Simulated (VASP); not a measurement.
# Mg (Fm-3m) in VASP: further runs

The runs below take Mg through relaxation of cell and atoms, single point, with PBEsol.

Everything below comes from runs of VASP 6.6.1. Logs are shortened: lines on timing, memory, paths and dates and some standing lists are left out, and cuts for length are marked.

**1. The cell of the first run**

Symmetry: Fm-3m, No. 225, cubic system. The conventional cell has a = 4.481 Å, b = 4.481 Å, c = 4.481 Å, α = 90.00°, β = 90.00°, γ = 90.00°. Mg (site symmetry m-3m) has 12 Mg at 3.17 Å within 4.2 Å.

This isn't the form of Mg at room conditions, which is hcp.

**2. Relaxation of cell and atoms, PBEsol**

INCAR reads:

```
ALGO = Normal
EDIFF = 1E-7
EDIFFG = -0.005
ENCUT = 600
GGA = PS
GGA_COMPAT = F
IBRION = 2
ISIF = 3
ISMEAR = -1
LASPH = T
LCHARG = F
LREAL = F
LWAVE = F
NELM = 120
NELMIN = 4
NSW = 60
PREC = Accurate
SIGMA = 0.1
```

KPOINTS reads:

```
k-points
0
Gamma
  15 15 15
```

POSCAR reads:

```
Mg
1.0
    0.0000000000      2.2406359801      2.2406359801
    2.2406359801      0.0000000000      2.2406359801
    2.2406359801      2.2406359801      0.0000000000
Mg
1
Direct
    0.0000000000      0.0000000000      0.0000000000
```

Potentials or basis: VASP PAW PBE potentials, release 64 (Mg).

Command:

```bash
$ cat potpaw_PBE.64/Mg/POTCAR > POTCAR
$ mpirun -np 1 vasp_std > vasp.out
```

OUTCAR:

```text
EDIFF = 1E-7
   EDIFFG = -0.005
   ENCUT = 600
   GGA = PS
   IBRION = 2
   ISIF = 3
   ISMEAR = -1
   LASPH = T
   LREAL = F
   NELM = 120
   NELMIN = 4
   NSW = 60
   PREC = Accurate

 ion  position               nearest neighbor table
   1  0.000  0.000  0.000-

  LATTYP: Found a face centered cubic cell.
 ALAT       =     4.4812719602

  Lattice vectors:

 A1 = (   0.0000000000,   2.2406359801,   2.2406359801)
 A2 = (   2.2406359801,   0.0000000000,   2.2406359801)
 A3 = (   2.2406359801,   2.2406359801,   0.0000000000)

Analysis of symmetry for initial positions (statically):
=====================================================================
 Subroutine PRICEL returns:
 Original cell was already a primitive cell.

 Routine SETGRP: Setting up the symmetry group for a
 face centered cubic supercell.

 Subroutine GETGRP returns: Found 48 space group operations
 (whereof 48 operations were pure point group operations)
 out of a pool of 48 trial point group operations.

The static configuration has the point symmetry O_h .

Analysis of symmetry for dynamics (positions and initial velocities):
=====================================================================
 Subroutine PRICEL returns:
 Original cell was already a primitive cell.

 Routine SETGRP: Setting up the symmetry group for a
 face centered cubic supercell.

 Subroutine GETGRP returns: Found 48 space group operations
 (whereof 48 operations were pure point group operations)
 out of a pool of 48 trial point group operations.

The dynamic configuration has the point symmetry O_h .

 Subroutine INISYM returns: Found 48 space group operations
 (whereof 48 operations are pure point group operations),
 and found     1 'primitive' translations

----------------------------------------------------------------------------------------

                                     Primitive cell

  volume of cell :      22.4980

  direct lattice vectors                    reciprocal lattice vectors
     0.000000000  2.240635980  2.240635980    -0.223150929  0.223150929  0.223150929
     2.240635980  0.000000000  2.240635980     0.223150929 -0.223150929  0.223150929
     2.240635980  2.240635980  0.000000000     0.223150929  0.223150929 -0.223150929

  length of vectors
     3.168737791  3.168737791  3.168737791     0.386508746  0.386508746  0.386508746

  position of ions in fractional coordinates (direct lattice)
     0.000000000  0.000000000  0.000000000

  ion indices of the primitive-cell ions
   primitive index   ion index
                 1           1

----------------------------------------------------------------------------------------

 KPOINTS: k-points

Automatic generation of k-mesh.
 Grid dimensions read from file:
 generate k-points for:   15   15   15

 Generating k-lattice:

  Cartesian coordinates                     Fractional coordinates (reciprocal lattice)
    -0.014876729  0.014876729  0.014876729     0.066666667  0.000000000  0.000000000
     0.014876729 -0.014876729  0.014876729     0.000000000  0.066666667  0.000000000
     0.014876729  0.014876729 -0.014876729     0.000000000  0.000000000  0.066666667

  Length of vectors
     0.025767250  0.025767250  0.025767250

  Shift w.r.t. Gamma in fractional coordinates (k-lattice)
     0.000000000  0.000000000  0.000000000

 Subroutine IBZKPT returns following result:
 ===========================================

 Found    120 irreducible k-points:

 Following reciprocal coordinates:
            Coordinates               Weight
  0.000000  0.000000  0.000000      1.000000
  0.066667  0.000000  0.000000      8.000000
  0.133333  0.000000  0.000000      8.000000
  0.200000  0.000000  0.000000      8.000000
  0.266667  0.000000  0.000000      8.000000
  0.333333  0.000000  0.000000      8.000000
[... 16 lines left out ...]
  0.133333  0.133333  0.000000      6.000000
  0.200000  0.133333  0.000000     24.000000
 [... further k-points ...]
   k-points           NKPTS =    120   k-points in BZ     NKDIM =    120   number of bands    NBANDS=      5
   number of dos      NEDOS =    301   number of ions     NIONS =      1
   total plane-waves  NPLWV =  21952
   dimension x,y,z NGX =    28 NGY =   28 NGZ =   28
   dimension x,y,z NGXF=    56 NGYF=   56 NGZF=   56
   ions per type =               1
   NGX,Y,Z   is equivalent  to a cutoff of  14.69, 14.69, 14.69 a.u.
   NGXF,Y,Z  is equivalent  to a cutoff of  29.38, 29.38, 29.38 a.u.
 SYSTEM =  unknown system
   PREC   = accura    normal or accurate (medium, high low for compatibility)
   ISTART =      0    job   : 0-new  1-cont  2-samecut
   ICHARG =      2    charge: 1-file 2-atom 10-const
   ISPIN  =      1    spin polarized calculation?
   LNONCOLLINEAR =      F non collinear calculations
   LSORBIT =      F    spin-orbit coupling
   LASPH  =      T    aspherical Exc in radial PAW
   ENCUT  =  600.0 eV  44.10 Ry    6.64 a.u.   6.33  6.33  6.33*2*pi/ulx,y,z
   NELM   =    120;   NELMIN=  4; NELMDL= -5     # of ELM steps
   EDIFF  = 0.1E-06   stopping-criterion for ELM
   LREAL  =      F    real-space projection
   EDIFFG = -.5E-02   stopping-criterion for IOM
   NSW    =     60    number of steps for IOM
   IBRION =      2    ionic relax: 0-MD 1-quasi-New 2-CG
   NFREE  =      1    steps in history (QN), initial steepest desc. (CG)
   ISIF   =      3    stress and relaxation
   ISYM   =      2    0-nonsym 1-usesym 2-fastsym
   POTIM  = 0.5000    time-step for ionic-motion
   TEBEG  =    0.0;   TEEND  =   0.0 temperature during run
   PSTRESS=    0.0 pullay stress
   NELECT =       2.0000    total number of electrons
   NUPDOWN=      -1.0000    fix difference up-down
   EMIN   =  10.00;   EMAX   =-10.00  energy-range for DOS
   EFERMI =   0.00;   METHOD = LEGACY
   ISMEAR =    -1;   SIGMA  =   0.10  broadening in eV -4-tet -1-fermi 0-gaus
   EFERMI_NEDOS =   21; number of points for ismear=-14 and -15
   IALGO  =     38    algorithm
   IMIX   =      4    mixing-type and parameters
     AMIX     =   0.40;   BMIX     =  1.00
     AMIX_MAG =   1.60;   BMIX_MAG =  1.00
  volume/ion in A,a.u.               =      22.50       151.82
  Fermi-wavevector in a.u.,A,eV,Ry     =   0.730640  1.380710  7.263266  0.533835
  Thomas-Fermi vector in A             =   1.822660
   LORBIT       =      0    0 simple, 1 ext, 2 COOP (PROOUT), +10 PAW based schemes
   GGA     = PS    functional components
   LHFCALC =     F    Hartree Fock is set to
   AEXX    =    0.0000 exact exchange contribution
   IVDW    =     0    specifies the selected vdW correction
   LEPSILON=     F    determine dielectric tensor
   LRPA    =     F    only Hartree local field effects (RPA)
 conjugate gradient relaxation of ions
 non-spin polarized calculation
  energy-cutoff  :      600.00
  volume of cell :       22.50
 maximum number of plane-waves:       763
 NGX is ok and might be reduce to    28

--------------------------------------- Ionic step        1  -------------------------------------------

 number of electron       2.0000000 magnetization

 Free energy of the ion-electron system (eV)
  ---------------------------------------------------
  ext. energy  EPLUGINS =         0.00000000
  ---------------------------------------------------
  free energy    TOTEN  =        -1.71735612 eV

  energy without entropy =       -1.70220004  energy(sigma->0) =       -1.70977808

------------------------ aborting loop because EDIFF is reached ----------------------------------------

  FORCE on cell =-STRESS in cart. coord.  units (eV):
  Direction    XX          YY          ZZ          XY          YZ          ZX
  --------------------------------------------------------------------------------------
  -------------------------------------------------------------------------------------
  Total        0.0378199      0.0378199      0.0378199      0.0000000      0.0000000      0.0000000
  in kB        2.6933139      2.6933139      2.6933139      0.0000000      0.0000000      0.0000000
  external PRESSURE =       2.6933139 kB  Pullay stress =       0.0000000 kB
[... 55 lines left out ...]
  energy  without entropy=       -1.7022595380  energy(sigma->0) =       -1.70987130

--------------------------------------- Ionic step        3  -------------------------------------------

 number of electron       2.0000000 magnetization

 Free energy of the ion-electron system (eV)
  ---------------------------------------------------
  ext. energy  EPLUGINS =         0.00000000
  ---------------------------------------------------
  free energy    TOTEN  =        -1.71749052 eV

  energy without entropy =       -1.70224425  energy(sigma->0) =       -1.70986738

 E-fermi :   2.6218     XC(G=0):  -8.5750

 val. band max:        2.5553449459   @ k =  -0.4000   0.2667   0.0667
 cond. band min:       2.6257403523   @ k =  -0.3333   0.4000   0.2000
 fundamental gap:      0.0703954064
 Fermi energy:         2.6218081344

 k-point     1 :       0.0000    0.0000    0.0000
  band No.  band energies     occupation
      1      -4.3267      2.00000
      2      15.0715      0.00000
      3      15.0715      0.00000
      4      15.0715      0.00000
      5      17.0749      0.00000

 k-point     2 :       0.0667    0.0000    0.0000
  band No.  band energies     occupation
      1      -4.2271      2.00000
      2      13.5438      0.00000
      3      14.8465      0.00000
      4      14.8465      0.00000
      5      17.0837      0.00000
[... 169 lines left out ...]
 k-point    24 :       0.2000    0.1333    0.0000
  band No.  band energies     occupation
      1      -3.4334      2.00000
      2      10.7944      0.00000
      3      12.4548      0.00000
      4      13.1201      0.00000
      5      14.8971      0.00000

 [... further k-points ...]

------------------------ aborting loop because EDIFF is reached ----------------------------------------

  FORCE on cell =-STRESS in cart. coord.  units (eV):
  Direction    XX          YY          ZZ          XY          YZ          ZX
  --------------------------------------------------------------------------------------
  -------------------------------------------------------------------------------------
  Total       -0.0006191     -0.0006191     -0.0006191     -0.0000000      0.0000000      0.0000000
  in kB       -0.0437642     -0.0437642     -0.0437642     -0.0000000      0.0000000      0.0000000
  external PRESSURE =      -0.0437642 kB  Pullay stress =       0.0000000 kB
[... 16 lines left out ...]
  FREE ENERGIE OF THE ION-ELECTRON SYSTEM (eV)
  ---------------------------------------------------
  free  energy   TOTEN  =        -1.7174905213 eV

  energy  without entropy=       -1.7022442483  energy(sigma->0) =       -1.70986738

 reached required accuracy - stopping structural energy minimisation
```

It took 22 s on 1 thread of Intel Xeon 8481C, shared host; peak memory 0.17 GiB.

What came out:

| Item | Value |
| --- | --- |
| Free energy | -1.7175 eV |
| Relaxed volume | 22.66 Å³/atom |
| Relaxed cell | a = 3.176 Å, b = 3.176 Å, c = 3.176 Å, α = 60.00°, β = 60.00°, γ = 60.00° |
| Space group after relaxing (to 0.1 Å) | Fm-3m (No. 225) |
| Energy gained by relaxing | 0.1 meV/atom |
| Ionic steps | 3 |
| Pressure after relaxing | 0.0 GPa |
| Band gap on the k mesh | zero (bands 1 and 2 overlap by 2.22 eV) |

Step by step:
```tsv
step	energy change (eV)	largest force (eV/Å)	pressure (GPa)	volume (Å³)
1	0.0000	0.0000	0.27	22.50
2	-0.0001	0.0000	0.06	22.62
3	-0.0001	0.0000	0.00	22.66
```

Final structure:
```cif
data_structure
_symmetry_space_group_name_H-M 'P 1'
_symmetry_Int_Tables_number 1
_cell_length_a 3.1765
_cell_length_b 3.1765
_cell_length_c 3.1765
_cell_angle_alpha 60.000
_cell_angle_beta 60.000
_cell_angle_gamma 60.000
_cell_volume 22.66
loop_
_atom_site_label
_atom_site_type_symbol
_atom_site_fract_x
_atom_site_fract_y
_atom_site_fract_z
_atom_site_occupancy
Mg1 Mg 0.00000 0.00000 0.00000 1
```

Levels at points of the mesh, in eV from the Fermi level:
| k point | band 1 | band 2 | band 3 | band 4 | band 5 |
| --- | --- | --- | --- | --- | --- |
| (0.00, 0.00, 0.00) | -6.95 | 12.45 | 12.45 | 12.45 | 14.45 |

Caveat: the PAW data sets were made with another functional, which shifts forces and pressure a little.

**3. Single point, PBEsol (11.14 Å³/atom)**

This run uses another cell than the first one, of 11.14 Å³/atom.

INCAR reads:

```
SYSTEM = Mg
PREC = Accurate
ENCUT = 600
EDIFF = 1E-6
ISMEAR = -1
SIGMA = 0.1
LREAL = .False.
LASPH = .True.
NELM = 120
ALGO = Normal
ISIF = 2
LWAVE = .False.
LCHARG = .False.
GGA = PS
NBANDS = 7
GGA_COMPAT = .False.
```

KPOINTS reads:

```
Automatic mesh
0
Gamma
  19 19 19
  0 0 0
```

POSCAR reads:

```
Mg
1.0
    0.0000000000      1.7726791089      1.7726791089
    1.7726791089      0.0000000000      1.7726791089
    1.7726791089      1.7726791089      0.0000000000
Mg
1
Direct
    0.0000000000      0.0000000000      0.0000000000
```

Potentials or basis: VASP PAW PBE potentials, release 64 (Mg).

Command:

```bash
$ cat potpaw_PBE.64/Mg/POTCAR > POTCAR
$ mpirun -np 1 vasp_std > vasp.out
```

OUTCAR:

```text
SYSTEM = Mg
   PREC = Accurate
   ENCUT = 600
   EDIFF = 1E-6
   ISMEAR = -1
   LREAL = .False.
   LASPH = .True.
   NELM = 120
   ISIF = 2
   GGA = PS

 ion  position               nearest neighbor table
   1  0.000  0.000  0.000-

  LATTYP: Found a face centered cubic cell.
 ALAT       =     3.5453582178

  Lattice vectors:

 A1 = (   0.0000000000,   1.7726791089,   1.7726791089)
 A2 = (   1.7726791089,   0.0000000000,   1.7726791089)
[... 418 lines left out ...]
      7      30.9089      0.00000

 [... further k-points ...]

------------------------ aborting loop because EDIFF is reached ----------------------------------------

  FORCE on cell =-STRESS in cart. coord.  units (eV):
  Direction    XX          YY          ZZ          XY          YZ          ZX
  --------------------------------------------------------------------------------------
  -------------------------------------------------------------------------------------
  Total        7.2149471      7.2149471      7.2149471      0.0000000      0.0000000      0.0000000
  in kB     1037.5842216   1037.5842216   1037.5842216      0.0000000      0.0000000      0.0000000
  external PRESSURE =    1037.5842216 kB  Pullay stress =       0.0000000 kB

 VOLUME and BASIS-vectors are now :
 -----------------------------------------------------------------------------
  energy-cutoff  :      600.00
  volume of cell :       11.14
      direct lattice vectors                 reciprocal lattice vectors
     0.000000000  1.772679109  1.772679109    -0.282058945  0.282058945  0.282058945
     1.772679109  0.000000000  1.772679109     0.282058945 -0.282058945  0.282058945
     1.772679109  1.772679109  0.000000000     0.282058945  0.282058945 -0.282058945

 POSITION                                       TOTAL-FORCE (eV/Angst)
 -----------------------------------------------------------------------------------
      0.00000      0.00000      0.00000         0.000000     -0.000000      0.000000
 -----------------------------------------------------------------------------------
    total drift:                                0.000000      0.000000     -0.000000

  FREE ENERGIE OF THE ION-ELECTRON SYSTEM (eV)
  ---------------------------------------------------
  free  energy   TOTEN  =         0.3678640110 eV

  energy  without entropy=        0.3775015150  energy(sigma->0) =        0.37268276
```

It took 7.5 s on 1 thread of Intel Xeon 8481C, shared host; peak memory 0.14 GiB.

Results:

```yaml
Free_energy: 0.3679 eV
Pressure: 103.8 GPa
Band_gap_on_the_k_mesh: zero (bands 1 and 2 overlap by 2.42 eV)
```

Caveat: the cell stands under pressure; the PAW data sets were made with another functional, which shifts forces and pressure a little.

The gap in the log of VASP goes by the Fermi energy; the results here count the filled bands.